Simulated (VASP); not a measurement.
# V (Fm-3m) in VASP: a series of runs

V is run at these levels: PBE; tasks: single point.

Everything below comes from runs of VASP 6.6.1. Logs are shortened: lines on timing, memory, paths and dates and some standing lists are left out, and cuts for length are marked.

## (1) The cell of the first run

Symmetry: Fm-3m, No. 225, cubic system. Conventional cell: a = 3.726 Å, b = 3.726 Å, c = 3.726 Å, α = 90.00°, β = 90.00°, γ = 90.00°. Within 3.5 Å of V (site symmetry m-3m) lie 12 V at 2.63 Å.

This isn't the form of V at room conditions, which is bcc.

## (2) Single point, PBE, collinear spin, ferromagnetic start (12.93 Å³/atom)

File INCAR:

```
SYSTEM = V
  PREC = Accurate
  ENCUT = 520
  EDIFF = 1E-6
  ISMEAR = -1
  SIGMA = 0.05
  LREAL = .FALSE.
  LASPH = .TRUE.
  NELM = 150
  ALGO = Normal
  ISIF = 2
  LWAVE = .FALSE.
  LCHARG = .FALSE.
  ISPIN = 2
  MAGMOM = 1.5
  LORBIT = 11
  LMAXMIX = 4
  GGA = PE
  NBANDS = 16
```

File KPOINTS:

```
regular mesh
0
G
  16 16 16
  0 0 0
```

File POSCAR:

```
V
1.0
    0.0000000000      1.8628751499      1.8628751499
    1.8628751499      0.0000000000      1.8628751499
    1.8628751499      1.8628751499      0.0000000000
V
1
Direct
    0.0000000000      0.0000000000      0.0000000000
```

Potentials or basis: VASP PAW PBE potentials, release 64 (V_sv).

Run with:

```bash
cat potpaw_PBE.64/V_sv/POTCAR > POTCAR
mpirun -np 1 vasp_std > vasp.out
```

OUTCAR:

```text
SYSTEM = V
   PREC = Accurate
   ENCUT = 520
   EDIFF = 1E-6
   ISMEAR = -1
   LREAL = .FALSE.
   LASPH = .TRUE.
   NELM = 150
   ISIF = 2
   ISPIN = 2
   LORBIT = 11
   GGA = PE

 ion  position               nearest neighbor table
   1  0.000  0.000  0.000-

  LATTYP: Found a face centered cubic cell.
 ALAT       =     3.7257502998

  Lattice vectors:

 A1 = (   0.0000000000,   1.8628751499,   1.8628751499)
 A2 = (   1.8628751499,   0.0000000000,   1.8628751499)
 A3 = (   1.8628751499,   1.8628751499,   0.0000000000)

Analysis of symmetry for initial positions (statically):
=====================================================================
 Subroutine PRICEL returns:
 Original cell was already a primitive cell.

 Routine SETGRP: Setting up the symmetry group for a
 face centered cubic supercell.

 Subroutine GETGRP returns: Found 48 space group operations
 (whereof 48 operations were pure point group operations)
 out of a pool of 48 trial point group operations.

The static configuration has the point symmetry O_h .

Analysis of symmetry for dynamics (positions and initial velocities):
=====================================================================
 Subroutine PRICEL returns:
 Original cell was already a primitive cell.

 Routine SETGRP: Setting up the symmetry group for a
 face centered cubic supercell.

 Subroutine GETGRP returns: Found 48 space group operations
 (whereof 48 operations were pure point group operations)
 out of a pool of 48 trial point group operations.

The dynamic configuration has the point symmetry O_h .

Analysis of structural, dynamic, and magnetic symmetry:
=====================================================================
 Subroutine PRICEL returns:
 Original cell was already a primitive cell.

 Routine SETGRP: Setting up the symmetry group for a
 face centered cubic supercell.

 Subroutine GETGRP returns: Found 48 space group operations
 (whereof 48 operations were pure point group operations)
 out of a pool of 48 trial point group operations.

The overall configuration has the point symmetry O_h .

 Subroutine INISYM returns: Found 48 space group operations
 (whereof 48 operations are pure point group operations),
 and found     1 'primitive' translations

----------------------------------------------------------------------------------------

                                     Primitive cell

  volume of cell :      12.9295

  direct lattice vectors                    reciprocal lattice vectors
     0.000000000  1.862875150  1.862875150    -0.268402314  0.268402314  0.268402314
     1.862875150  0.000000000  1.862875150     0.268402314 -0.268402314  0.268402314
     1.862875150  1.862875150  0.000000000     0.268402314  0.268402314 -0.268402314

  length of vectors
     2.634503302  2.634503302  2.634503302     0.464886444  0.464886444  0.464886444

  position of ions in fractional coordinates (direct lattice)
     0.000000000  0.000000000  0.000000000

  ion indices of the primitive-cell ions
   primitive index   ion index
                 1           1

----------------------------------------------------------------------------------------

 KPOINTS: regular mesh

Automatic generation of k-mesh.
 Grid dimensions read from file:
 generate k-points for:   16   16   16

 Generating k-lattice:

  Cartesian coordinates                     Fractional coordinates (reciprocal lattice)
    -0.016775145  0.016775145  0.016775145     0.062500000  0.000000000  0.000000000
     0.016775145 -0.016775145  0.016775145     0.000000000  0.062500000  0.000000000
     0.016775145  0.016775145 -0.016775145     0.000000000  0.000000000  0.062500000

  Length of vectors
     0.029055403  0.029055403  0.029055403

  Shift w.r.t. Gamma in fractional coordinates (k-lattice)
     0.000000000  0.000000000  0.000000000

 Subroutine IBZKPT returns following result:
 ===========================================

 Found    145 irreducible k-points:

 Following reciprocal coordinates:
            Coordinates               Weight
  0.000000  0.000000  0.000000      1.000000
  0.062500  0.000000  0.000000      8.000000
  0.125000  0.000000  0.000000      8.000000
  0.187500  0.000000  0.000000      8.000000
  0.250000  0.000000  0.000000      8.000000
  0.312500  0.000000  0.000000      8.000000
[... 16 lines left out ...]
 -0.125000  0.062500  0.000000     24.000000
 -0.062500  0.062500  0.000000     12.000000
 [... further k-points ...]
   k-points           NKPTS =    145   k-points in BZ     NKDIM =    145   number of bands    NBANDS=     16
   number of dos      NEDOS =    301   number of ions     NIONS =      1
   total plane-waves  NPLWV =   8000
   dimension x,y,z NGX =    20 NGY =   20 NGZ =   20
   dimension x,y,z NGXF=    40 NGYF=   40 NGZF=   40
   ions per type =               1
   NGX,Y,Z   is equivalent  to a cutoff of  12.62, 12.62, 12.62 a.u.
   NGXF,Y,Z  is equivalent  to a cutoff of  25.24, 25.24, 25.24 a.u.
 SYSTEM =  V
   PREC   = accura    normal or accurate (medium, high low for compatibility)
   ISTART =      0    job   : 0-new  1-cont  2-samecut
   ICHARG =      2    charge: 1-file 2-atom 10-const
   ISPIN  =      2    spin polarized calculation?
   LNONCOLLINEAR =      F non collinear calculations
   LSORBIT =      F    spin-orbit coupling
   LASPH  =      T    aspherical Exc in radial PAW
   ENCUT  =  520.0 eV  38.22 Ry    6.18 a.u.   4.90  4.90  4.90*2*pi/ulx,y,z
   NELM   =    150;   NELMIN=  2; NELMDL= -5     # of ELM steps
   EDIFF  = 0.1E-05   stopping-criterion for ELM
   LREAL  =      F    real-space projection
   EDIFFG = 0.1E-04   stopping-criterion for IOM
   NSW    =      0    number of steps for IOM
   IBRION =     -1    ionic relax: 0-MD 1-quasi-New 2-CG
   NFREE  =      0    steps in history (QN), initial steepest desc. (CG)
   ISIF   =      2    stress and relaxation
   ISYM   =      2    0-nonsym 1-usesym 2-fastsym
   POTIM  = 0.5000    time-step for ionic-motion
   TEBEG  =    0.0;   TEEND  =   0.0 temperature during run
   PSTRESS=    0.0 pullay stress
   NELECT =      13.0000    total number of electrons
   NUPDOWN=      -1.0000    fix difference up-down
   EMIN   =  10.00;   EMAX   =-10.00  energy-range for DOS
   EFERMI =   0.00;   METHOD = LEGACY
   ISMEAR =    -1;   SIGMA  =   0.05  broadening in eV -4-tet -1-fermi 0-gaus
   EFERMI_NEDOS =   21; number of points for ismear=-14 and -15
   IALGO  =     38    algorithm
   IMIX   =      4    mixing-type and parameters
     AMIX     =   0.40;   BMIX     =  1.00
     AMIX_MAG =   1.60;   BMIX_MAG =  1.00
  volume/ion in A,a.u.               =      12.93        87.25
  Fermi-wavevector in a.u.,A,eV,Ry     =   1.640069  3.099282 36.597323  2.689827
  Thomas-Fermi vector in A             =   2.730769
   LORBIT       =     11    0 simple, 1 ext, 2 COOP (PROOUT), +10 PAW based schemes
   GGA     = PE    functional components
   LHFCALC =     F    Hartree Fock is set to
   AEXX    =    0.0000 exact exchange contribution
   IVDW    =     0    specifies the selected vdW correction
   LEPSILON=     F    determine dielectric tensor
   LRPA    =     F    only Hartree local field effects (RPA)
 spin polarized calculation
  energy-cutoff  :      520.00
  volume of cell :       12.93
 maximum number of plane-waves:       360
   NGX =  9   NGY =  9   NGZ =  9

 number of electron      13.0000002 magnetization      -0.0046469

 number of electron      13.0000002 magnetization       0.0011158

 Free energy of the ion-electron system (eV)
  ---------------------------------------------------
  ext. energy  EPLUGINS =         0.00000000
  ---------------------------------------------------
  free energy    TOTEN  =        -8.71243796 eV

  energy without entropy =       -8.69857006  energy(sigma->0) =       -8.70550401

 E-fermi :  10.5711     XC(G=0): -13.1303

 val. band max:       10.5541205181   @ k =  -0.3750   0.1875   0.0625
 cond. band min:      10.5752856990   @ k =   0.0625   0.0625   0.0000
 fundamental gap:      0.0211651809
 Fermi energy:        10.5711460857

 spin component 1

 k-point     1 :       0.0000    0.0000    0.0000
  band No.  band energies     occupation
      1     -53.4449      1.00000
      2     -26.6840      1.00000
      3     -26.6840      1.00000
      4     -26.6840      1.00000
      5       3.5590      1.00000
      6      10.7231      0.04569
[... 8 lines left out ...]
     15      38.7995      0.00000
     16      40.2719      0.00000

 k-point     2 :       0.0625    0.0000    0.0000
  band No.  band energies     occupation
      1     -53.4368      1.00000
      2     -26.7246      1.00000
      3     -26.6890      1.00000
      4     -26.6890      1.00000
      5       3.7142      1.00000
      6      10.6365      0.21293
[... 8 lines left out ...]
     15      39.3322      0.00000
     16      40.2096      0.00000

 k-point     3 :       0.1250    0.0000    0.0000
  band No.  band energies     occupation
      1     -53.4136      1.00000
      2     -26.8391      1.00000
      3     -26.7031      1.00000
      4     -26.7031      1.00000
      5       4.1630      1.00000
      6      10.4103      0.96147
[... 8 lines left out ...]
     15      38.8004      0.00000
     16      39.9431      0.00000
[... 362 lines left out ...]
 k-point    23 :      -0.1250    0.0625    0.0000
  band No.  band energies     occupation
      1     -53.3966      1.00000
      2     -26.9070      1.00000
      3     -26.7402      1.00000
      4     -26.7018      1.00000
      5       4.4975      1.00000
      6      10.2328      0.99885
[... 8 lines left out ...]
     15      37.7046      0.00000
     16      40.0051      0.00000

 k-point    24 :      -0.0625    0.0625    0.0000
  band No.  band energies     occupation
      1     -53.4237      1.00000
      2     -26.7814      1.00000
      3     -26.7118      1.00000
      4     -26.6904      1.00000
      5       3.9673      1.00000
      6      10.4876      0.84167
[... 8 lines left out ...]
     15      38.8146      0.00000
     16      40.2223      0.00000

 [... further k-points ...]

 spin component 2

 k-point     1 :       0.0000    0.0000    0.0000
  band No.  band energies     occupation
      1     -53.4439      1.00000
      2     -26.6831      1.00000
      3     -26.6831      1.00000
      4     -26.6831      1.00000
      5       3.5596      1.00000
      6      10.7240      0.04491
[... 8 lines left out ...]
     15      38.7999      0.00000
     16      40.2726      0.00000

 k-point     2 :       0.0625    0.0000    0.0000
  band No.  band energies     occupation
      1     -53.4358      1.00000
      2     -26.7236      1.00000
      3     -26.6880      1.00000
      4     -26.6880      1.00000
      5       3.7148      1.00000
      6      10.6374      0.20993
[... 8 lines left out ...]
     15      39.3328      0.00000
     16      40.2102      0.00000

 k-point     3 :       0.1250    0.0000    0.0000
  band No.  band energies     occupation
      1     -53.4126      1.00000
      2     -26.8381      1.00000
      3     -26.7021      1.00000
      4     -26.7021      1.00000
      5       4.1636      1.00000
      6      10.4112      0.96080
[... 8 lines left out ...]
     15      38.8011      0.00000
     16      39.9437      0.00000
[... 362 lines left out ...]
 k-point    23 :      -0.1250    0.0625    0.0000
  band No.  band energies     occupation
      1     -53.3955      1.00000
      2     -26.9061      1.00000
      3     -26.7392      1.00000
      4     -26.7008      1.00000
      5       4.4981      1.00000
      6      10.2336      0.99883
[... 8 lines left out ...]
     15      37.7052      0.00000
     16      40.0057      0.00000

 k-point    24 :      -0.0625    0.0625    0.0000
  band No.  band energies     occupation
      1     -53.4226      1.00000
      2     -26.7804      1.00000
      3     -26.7109      1.00000
      4     -26.6894      1.00000
      5       3.9679      1.00000
      6      10.4885      0.83926
[... 8 lines left out ...]
     15      38.8152      0.00000
     16      40.2230      0.00000

 [... further k-points ...]

------------------------ aborting loop because EDIFF is reached ----------------------------------------

  FORCE on cell =-STRESS in cart. coord.  units (eV):
  Direction    XX          YY          ZZ          XY          YZ          ZX
  --------------------------------------------------------------------------------------
  -------------------------------------------------------------------------------------
  Total        1.2053973      1.2053973      1.2053973      0.0000000      0.0000000     -0.0000000
  in kB      149.3686840    149.3686840    149.3686840      0.0000000      0.0000000     -0.0000000
  external PRESSURE =     149.3686840 kB  Pullay stress =       0.0000000 kB

 VOLUME and BASIS-vectors are now :
 -----------------------------------------------------------------------------
  energy-cutoff  :      520.00
  volume of cell :       12.93
      direct lattice vectors                 reciprocal lattice vectors
     0.000000000  1.862875150  1.862875150    -0.268402314  0.268402314  0.268402314
     1.862875150  0.000000000  1.862875150     0.268402314 -0.268402314  0.268402314
     1.862875150  1.862875150  0.000000000     0.268402314  0.268402314 -0.268402314

 POSITION                                       TOTAL-FORCE (eV/Angst)
 -----------------------------------------------------------------------------------
      0.00000      0.00000      0.00000         0.000000      0.000000     -0.000000
 -----------------------------------------------------------------------------------
    total drift:                                0.000000     -0.000000     -0.000000

  FREE ENERGIE OF THE ION-ELECTRON SYSTEM (eV)
  ---------------------------------------------------
  free  energy   TOTEN  =        -8.7124379554 eV

  energy  without entropy=       -8.6985700587  energy(sigma->0) =       -8.70550401

 total charge

# of ion       s       p       d       tot
------------------------------------------
    1        2.363   6.249   3.105  11.717

 magnetization (x)

# of ion       s       p       d       tot
------------------------------------------
    1        0.000   0.000   0.001   0.001
```

Wall time 23 s (1 thread of Intel Xeon 6975P-C (Granite Rapids), shared host); peak memory 0.16 GiB.

Results:

* Free energy: -8.7124 eV
* Pressure: 14.9 GPa
* Net moment: 0.00 μB per cell
* Valence electrons inside the program's atomic spheres: V 11.72

Caveat: the cell stands under pressure; the moments typed at the start vanished in this run.

(Part 1 of 2 ends here.)
